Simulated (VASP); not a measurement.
# CrCN (P4/mmm) in VASP: notebook, part 2 of 2

VASP 6.6.1. Earlier steps stand in the parts before.

## Step 3: Single point, PBE, collinear spin, ferromagnetic start

This run uses another cell than the first one, of 10.70 Å³/atom, 1.109 times its volume.

Contents of INCAR:

```
SYSTEM = CrCN
ALGO     = Normal         ! electronic algorithm
EDIFF    = 1E-7           ! SCF threshold, eV
ENCUT    = 520            ! plane-wave cutoff, eV
GGA      = PE             ! functional
ISIF     = 2              ! what is computed and relaxed
ISMEAR   = 0              ! smearing method
ISPIN    = 2              ! spin polarisation
LASPH    = .TRUE.         ! aspherical terms in the spheres
LCHARG   = .FALSE.        ! write CHGCAR
LMAXMIX  = 4              ! l up to which the mixer works
LORBIT   = 11             ! projections on sites
LREAL    = .FALSE.        ! projectors in reciprocal space
LWAVE    = .FALSE.        ! write WAVECAR
MAGMOM   = 3 0 0          ! initial moments
NBANDS   = 22             ! bands
NELM     = 150            ! most SCF steps
PREC     = Accurate       ! precision mode
SIGMA    = 0.1            ! smearing width, eV
```

Contents of KPOINTS:

```
k-points
0
G
  6 6 4
  0 0 0
```

Contents of POSCAR:

```
CrCN
1.0
    2.8585881400      0.0000000000      0.0000000000
    0.0000000000      2.8585881400      0.0000000000
    0.0000000000      0.0000000000      3.9298831800
Cr C N
1 1 1
Direct
    0.0000000000      0.0000000000      0.0000000000
    0.0000000000      0.0000000000      0.5000000000
    0.5000000000      0.5000000000      0.0000000000
```

Potentials or basis: VASP PAW PBE potentials, release 64 (Cr_pv, C, N).

Started as:

```sh
> cat potpaw_PBE.64/Cr_pv/POTCAR potpaw_PBE.64/C/POTCAR potpaw_PBE.64/N/POTCAR > POTCAR
> mpirun -np 1 vasp_std > vasp.out
```

OUTCAR:

```text
SYSTEM = CrCN
   EDIFF = 1E-7
   ENCUT = 520
   GGA = PE
   ISIF = 2
   ISMEAR = 0
   ISPIN = 2
   LASPH = .TRUE.
   LORBIT = 11
   LREAL = .FALSE.
   NELM = 150
   PREC = Accurate

 ion  position               nearest neighbor table
   1  0.000  0.000  0.000-   2 1.96   2 1.96   3 2.02   3 2.02   3 2.02   3 2.02
   2  0.000  0.000  0.500-   1 1.96   1 1.96
   3  0.500  0.500  0.000-   1 2.02   1 2.02   1 2.02   1 2.02

  LATTYP: Found a simple tetragonal cell.
 ALAT       =     2.8585881400
 C/A-ratio  =     1.3747636902

  Lattice vectors:

 A1 = (   2.8585881400,   0.0000000000,   0.0000000000)
 A2 = (   0.0000000000,   2.8585881400,   0.0000000000)
 A3 = (   0.0000000000,   0.0000000000,   3.9298831800)

Analysis of symmetry for initial positions (statically):
=====================================================================
 Subroutine PRICEL returns:
 Original cell was already a primitive cell.

 Routine SETGRP: Setting up the symmetry group for a
 simple tetragonal supercell.

 Subroutine GETGRP returns: Found 16 space group operations
 (whereof 16 operations were pure point group operations)
 out of a pool of 16 trial point group operations.

The static configuration has the point symmetry D_4h.

Analysis of symmetry for dynamics (positions and initial velocities):
=====================================================================
 Subroutine PRICEL returns:
 Original cell was already a primitive cell.

 Routine SETGRP: Setting up the symmetry group for a
 simple tetragonal supercell.

 Subroutine GETGRP returns: Found 16 space group operations
 (whereof 16 operations were pure point group operations)
 out of a pool of 16 trial point group operations.

The dynamic configuration has the point symmetry D_4h.

Analysis of structural, dynamic, and magnetic symmetry:
=====================================================================
 Subroutine PRICEL returns:
 Original cell was already a primitive cell.

[... 153 lines left out ...]
  ---------------------------------------------------
  ext. energy  EPLUGINS =         0.00000000
  ---------------------------------------------------
  free energy    TOTEN  =       -23.38938884 eV

  energy without entropy =      -23.37582303  energy(sigma->0) =      -23.38260594

 E-fermi :   5.6702     XC(G=0): -11.6044

 val. band max:        5.6671676025   @ k =   0.5000   0.1667   0.2500
 cond. band min:       5.6893219191   @ k =   0.5000   0.1667   0.0000
 fundamental gap:      0.0221543166
 Fermi energy:         5.6702419212

 spin component 1

 k-point     1 :       0.0000    0.0000    0.0000
  band No.  band energies     occupation
      1     -37.8370      1.00000
      2     -37.8370      1.00000
      3     -37.4781      1.00000
      4     -10.1092      1.00000
      5      -4.6971      1.00000
      6       1.4879      1.00000
[... 589 lines left out ...]
     21      23.2507      0.00000
     22      23.4665      0.00000

 [... further k-points ...]

 spin component 2

 k-point     1 :       0.0000    0.0000    0.0000
  band No.  band energies     occupation
      1     -38.3280      1.00000
      2     -38.3280      1.00000
      3     -37.9412      1.00000
      4     -10.1000      1.00000
      5      -4.6177      1.00000
      6       1.5323      1.00000
[... 589 lines left out ...]
     21      23.1409      0.00000
     22      23.4214      0.00000

 [... further k-points ...]
[... 5 lines left out ...]
  --------------------------------------------------------------------------------------
  -------------------------------------------------------------------------------------
  Total       -4.1639169     -4.1639169     -3.1637542      0.0000000     -0.0000000      0.0000000
  in kB     -207.7446373   -207.7446373   -157.8448808      0.0000000     -0.0000000      0.0000000
  external PRESSURE =    -191.1113851 kB  Pullay stress =       0.0000000 kB

 VOLUME and BASIS-vectors are now :
 -----------------------------------------------------------------------------
  energy-cutoff  :      520.00
  volume of cell :       32.11
      direct lattice vectors                 reciprocal lattice vectors
     2.858588140  0.000000000  0.000000000     0.349823042  0.000000000  0.000000000
     0.000000000  2.858588140  0.000000000     0.000000000  0.349823042  0.000000000
     0.000000000  0.000000000  3.929883180     0.000000000  0.000000000  0.254460490

 POSITION                                       TOTAL-FORCE (eV/Angst)
 -----------------------------------------------------------------------------------
      0.00000      0.00000      0.00000         0.000000      0.000000      0.000000
      0.00000      0.00000      1.96494         0.000000      0.000000      0.000000
      1.42929      1.42929      0.00000         0.000000      0.000000      0.000000
 -----------------------------------------------------------------------------------
    total drift:                                0.000000     -0.000000     -0.000000

  FREE ENERGIE OF THE ION-ELECTRON SYSTEM (eV)
  ---------------------------------------------------
  free  energy   TOTEN  =       -23.3893888400 eV

  energy  without entropy=      -23.3758230317  energy(sigma->0) =      -23.38260594

 total charge

# of ion       s       p       d       tot
------------------------------------------
    1        0.375   6.449   4.196  11.019
    2        1.002   1.167   0.000   2.169
    3        1.284   2.305   0.000   3.589
--------------------------------------------------
tot          2.661   9.921   4.196  16.778

 magnetization (x)

# of ion       s       p       d       tot
------------------------------------------
    1       -0.004  -0.009  -0.450  -0.463
    2        0.005   0.045   0.000   0.050
    3        0.002   0.016   0.000   0.018
--------------------------------------------------
tot          0.002   0.052  -0.450  -0.395
```

OSZICAR:

```text
N       E                     dE             d eps       ncg     rms          rms(c)
DAV:   1     0.174839964026E+03    0.17484E+03   -0.10939E+04  2648   0.101E+03
DAV:   2    -0.210678386014E+02   -0.19591E+03   -0.18531E+03  2898   0.302E+02
DAV:   3    -0.309448202390E+02   -0.98770E+01   -0.97577E+01  3162   0.727E+01
DAV:   4    -0.310381749384E+02   -0.93355E-01   -0.93298E-01  2828   0.764E+00
[... 21 lines left out ...]
DAV:  26    -0.233893852529E+02   -0.17396E-04   -0.46812E-05  2640   0.426E-02    0.822E-02
DAV:  27    -0.233893877070E+02   -0.24541E-05   -0.31071E-05  3364   0.217E-02    0.194E-02
DAV:  28    -0.233893887211E+02   -0.10141E-05   -0.32917E-06  2640   0.938E-03    0.157E-03
DAV:  29    -0.233893888112E+02   -0.90130E-07   -0.11904E-06  3056   0.413E-03    0.340E-04
DAV:  30    -0.233893888400E+02   -0.28817E-07   -0.63455E-08  2020   0.176E-03
   1 F= -.23389389E+02 E0= -.23382606E+02  d E =-.135658E-01  mag=    -0.3639
```

stdout:

```text
POSCAR found type information on POSCAR CrC N
 POSCAR found :  3 types and       3 ions
 scaLAPACK will be used
 LDA part: xc-table for (Slater+PW92), standard interpolation
 POSCAR, INCAR and KPOINTS ok, starting setup
 FFT: planning ... GRIDC
 FFT: planning ... GRID_SOFT
 FFT: planning ... GRID
 WAVECAR not read
 entering main loop
```

Wall time 58 s (1 thread of Intel Xeon 6975P-C, shared host); peak memory 0.18 GiB.

Results:

| Property | Result |
| --- | --- |
| Free energy | -23.3894 eV |
| Pressure | -19.1 GPa |
| Net moment | -0.36 μB per cell |
| Site moments | Cr -0.46; C +0.05; N +0.02 μB |
| Valence electrons inside the program's atomic spheres | Cr 11.02; C 2.17; N 3.59 |

Stress tensor (GPa, compression positive):
```
-20.77   0.00   0.00
  0.00 -20.77   0.00
  0.00   0.00 -15.78
```

Levels at points of the mesh, in eV from the Fermi level:
Spin up:
| k point | band 7 | band 8 | band 9 | band 10 | band 11 | band 12 | band 13 | band 14 |
| --- | --- | --- | --- | --- | --- | --- | --- | --- |
| (0.00, 0.00, 0.00) | -2.14 | -1.82 | -1.82 | -0.06 | 0.27 | 0.27 | 1.38 | 1.98 |
| (0.50, 0.00, 0.00) | -4.83 | -3.85 | -2.03 | -0.63 | 0.43 | 0.94 | 2.02 | 2.35 |
| (0.50, 0.50, 0.00) | -4.83 | -1.47 | -0.86 | -0.86 | -0.15 | -0.15 | 0.30 | 1.15 |
| (0.00, 0.00, 0.50) | -2.10 | -1.62 | -1.62 | -1.51 | -0.92 | -0.92 | -0.05 | 3.74 |
| (0.50, 0.00, 0.50) | -5.84 | -4.82 | -3.93 | -0.59 | 0.98 | 1.06 | 2.13 | 4.02 |
| (0.50, 0.50, 0.50) | -4.17 | -3.67 | -3.36 | -3.36 | -1.99 | 1.15 | 2.09 | 2.29 |
Spin down:
| k point | band 8 | band 9 | band 10 | band 11 | band 12 | band 13 | band 14 | band 15 |
| --- | --- | --- | --- | --- | --- | --- | --- | --- |
| (0.00, 0.00, 0.00) | -1.83 | -1.83 | -0.33 | -0.26 | -0.26 | 1.46 | 1.74 | 2.41 |
| (0.50, 0.00, 0.00) | -3.96 | -1.88 | -0.64 | -0.10 | 0.40 | 1.75 | 2.53 | 3.33 |
| (0.50, 0.50, 0.00) | -1.34 | -1.33 | -1.33 | -0.02 | -0.02 | 0.30 | 0.52 | 1.74 |
| (0.00, 0.00, 0.50) | -1.64 | -1.64 | -1.38 | -1.23 | -1.23 | -0.33 | 3.69 | 3.69 |
| (0.50, 0.00, 0.50) | -4.94 | -4.06 | -0.93 | 0.52 | 1.15 | 1.74 | 4.01 | 4.88 |
| (0.50, 0.50, 0.50) | -3.79 | -3.48 | -3.48 | -1.87 | 0.53 | 1.83 | 2.05 | 2.05 |

Caveat: the k points lie up to 0.40 Å⁻¹ apart. With open d or f shells a metallic result of PBE can be an artefact of self-interaction; +U or a hybrid may open a gap.

## Step 4: Single point, PBE

This run uses another cell than the first one, of 9.68 Å³/atom, 1.002 times its volume.

Contents of INCAR:

```
  PREC = Accurate
  ENCUT = 520
  EDIFF = 1E-6
  ISMEAR = 0
  SIGMA = 0.1
  LREAL = False
  LASPH = True
  NELM = 100
  ALGO = Normal
  ISIF = 2
  LWAVE = False
  LCHARG = False
  GGA = PE
  NBANDS = 18
```

Contents of KPOINTS:

```
regular mesh
0
Gamma
  16 16 12
```

Contents of POSCAR:

```
CrCN
1.0
    2.7461072466      0.0000000000      0.0000000000
    0.0000000000      2.7461072466      0.0000000000
    0.0000000000      0.0000000000      3.8501422572
Cr C N
1 1 1
Direct
    0.0000000000      0.0000000000      0.0000000000
    0.0000000000      0.0000000000      0.5000000000
    0.5000000000      0.5000000000      0.0000000000
```

Started as:

```sh
> cat potpaw_PBE.64/Cr_pv/POTCAR potpaw_PBE.64/C/POTCAR potpaw_PBE.64/N/POTCAR > POTCAR
> mpirun -np 1 vasp_std > vasp.out
```

Run time: 2.1 min. Hardware: 1 thread of Intel Xeon 6975P-C, shared host; peak memory 0.28 GiB.

Results (log left out):

- Free energy: -23.6008 eV
- Pressure: 0.0 GPa

Stress tensor (GPa, compression positive):
```
 0.13  0.00  0.00
 0.00  0.13  0.00
 0.00  0.00 -0.16
```

Levels at points of the mesh, in eV from the Fermi level:
```
           k point  band 8  band 9  band 10  band 11  band 12  band 13
(0.00, 0.00, 0.00)   -1.90   -1.90    -0.20     0.06     0.06     1.70
(0.50, 0.00, 0.00)   -4.52   -2.23    -0.51     0.25     0.85     2.25
(0.50, 0.50, 0.00)   -1.64   -1.31    -1.31    -0.18    -0.18     0.61
(0.00, 0.00, 0.50)   -1.71   -1.71    -1.50    -1.04    -1.04    -0.20
(0.50, 0.00, 0.50)   -5.52   -4.19    -0.66     1.00     1.08     2.21
(0.50, 0.50, 0.50)   -3.80   -3.79    -3.79    -2.21     1.04     2.30
```

Caveat: the run has no spin polarisation.
